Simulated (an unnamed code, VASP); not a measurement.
# LiNbO3: VASP beside the unnamed code

```
Li Nb O
1.0
     2.57510    1.48673    4.52933
    -2.57510    1.48673    4.52933
     0.00000   -2.97347    4.52933
Li Nb O
2 2 6
Direct
  0.27640 0.27640 0.27640
  0.77640 0.77640 0.77640
  0.99573 0.99573 0.99573
  0.49573 0.49573 0.49573
  0.10124 0.36165 0.71428
  0.71428 0.10124 0.36165
  0.36165 0.71428 0.10124
  0.21428 0.86165 0.60124
  0.86165 0.60124 0.21428
  0.60124 0.21428 0.86165
```

Change from the starting cell: z stretched by -2 %, ions relaxed.

Alike in both runs: functional PBE; k mesh 7 × 7 × 7; occupations fermi-dirac, width 0.02 eV; no spin polarisation.

The unnamed code relaxed the structure, and its values are those at the end. VASP's run is a single point on that final structure, the one shown.

```csv
,VASP,unnamed code
version,VASP 6.6.1,unnamed code
potentials or method,"VASP PAW PBE potentials, release 64 (Li_sv, Nb_sv, O)","plane-wave PAW, scalar-relativistic"
plane-wave cutoff (eV),520,420
valence electrons in the cell,68,68
```

```tsv
	VASP	unnamed code	unnamed code less VASP
gap on the k mesh at the Fermi level (eV)	3.58	3.59	+0.015
rms of the force components (eV/Å)	0.008	0.005	-0.0034
```

The unnamed code's warnings: stress scf threshold loose.

Noted on VASP's run: the cutoff is under 1.25 times that of the potentials, so the pressure is a little rough.

How long it took:

- unnamed code: 30 s of wall time on 4 threads of an Intel Xeon Platinum 8259CL (Skylake/Cascade Lake), started by `dft run input.yaml --threads 4 --pin off --max-ram 8192MiB --backend cpu --events-out ev --progress --plain --runs-dir out`.

Each run was timed once on a shared host, so it is rough. The unnamed code's time covers its whole relaxation, of 6 steps. The unnamed code was a development build.
